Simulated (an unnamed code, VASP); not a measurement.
Ge in VASP and in the unnamed code

Contents of INCAR:

```
ALGO     = Normal         # electronic algorithm
EDIFF    = 1E-6           # SCF threshold, eV
ENCUT    = 520            # plane-wave cutoff, eV
GGA      = PS             # functional
ISIF     = 2              # what is computed and relaxed
ISMEAR   = 0              # smearing method
LASPH    = T              # aspherical terms in the spheres
LCHARG   = F              # write CHGCAR
LREAL    = F              # projectors in reciprocal space
LWAVE    = F              # write WAVECAR
NBANDS   = 21             # bands
NELM     = 80             # most SCF steps
PREC     = Accurate       # precision mode
SIGMA    = 0.15           # smearing width, eV
```

Contents of KPOINTS:

```
k-points
0
Gamma
  14 14 14
```

File POSCAR:

```
Ge
1.0
    0.0000000000      2.9702085000      2.6873315000
    2.9702085000      0.0000000000      2.6873315000
    2.9702085000      2.9702085000      0.0000000000
Ge
2
Direct
    0.5000000000      0.5000000000      0.5000000000
    0.7500000000      0.7500000000      0.7500000000
```

Input for the unnamed code:

```yaml
crystal:
  lattice:
    - [0.0, 2.9702085, 2.6873315]
    - [2.9702085, 0.0, 2.6873315]
    - [2.9702085, 2.9702085, 0.0]
  atoms:
    - { symbol: Ge, position: [0.5, 0.5, 0.5] }
    - { symbol: Ge, position: [0.75, 0.75, 0.75] }
basis:
  ecutwfc: 420
kpoints:
  mp_grid: { grid: [14, 14, 14] }
hamiltonian:
  xc: pbesol
scf:
  occupations: { method: gaussian, width: 0.15 }
output:
  forces: true
  stress: true
  eigenvalues: true
```

Change from the starting cell: strain +0.050 along x and y, -0.050 along z, atoms carried along.

Alike in both runs: task single point; functional PBEsol; k mesh 14 × 14 × 14; occupations gaussian, width 0.15 eV; no spin polarisation.

|  | VASP | unnamed code |
| --- | --- | --- |
| version | VASP 6.6.1 | unnamed code |
| potentials or method | VASP PAW PBE potentials, release 64 (Ge_d) | scalar-relativistic, plane waves, PAW |
| plane-wave cutoff (eV) | 520 | 420 |
| valence electrons in the cell | 28 | 28 |

|  | VASP | unnamed code | unnamed code less VASP |
| --- | --- | --- | --- |
| gap on the k mesh at the Fermi level (eV) | none | none | - |
| pressure (GPa) | -2.3 | -2.3 | +0.05 |
| traceless stress, the component that is largest in VASP (GPa) | 3.65 | 3.64 | -0.009 |

VASP's potentials were made for PBE, not for PBEsol. A gap of «none» marks a metal or a gap that the smearing closes. The functional is the same, so the differences come from potentials, cutoffs and numerics.

Cost of the runs:

|  | VASP | unnamed code |
| --- | --- | --- |
| wall time | not given | 23 s |
| run on | 1 core | 1 thread |
| processor | Intel Xeon 6975P-C (Granite Rapids) | Intel Xeon at 2.7 GHz |
| launch command | `mpirun -np 1 vasp_std > vasp.out` | `dft run input.yaml --threads 1 --pin off --max-ram 2560MiB --backend cpu --events-out ev --progress --plain --runs-dir out` |

Each run was timed once on a host shared with other jobs, which can slow it. A run may also have computed things that aren't shown. The unnamed code was a development build.
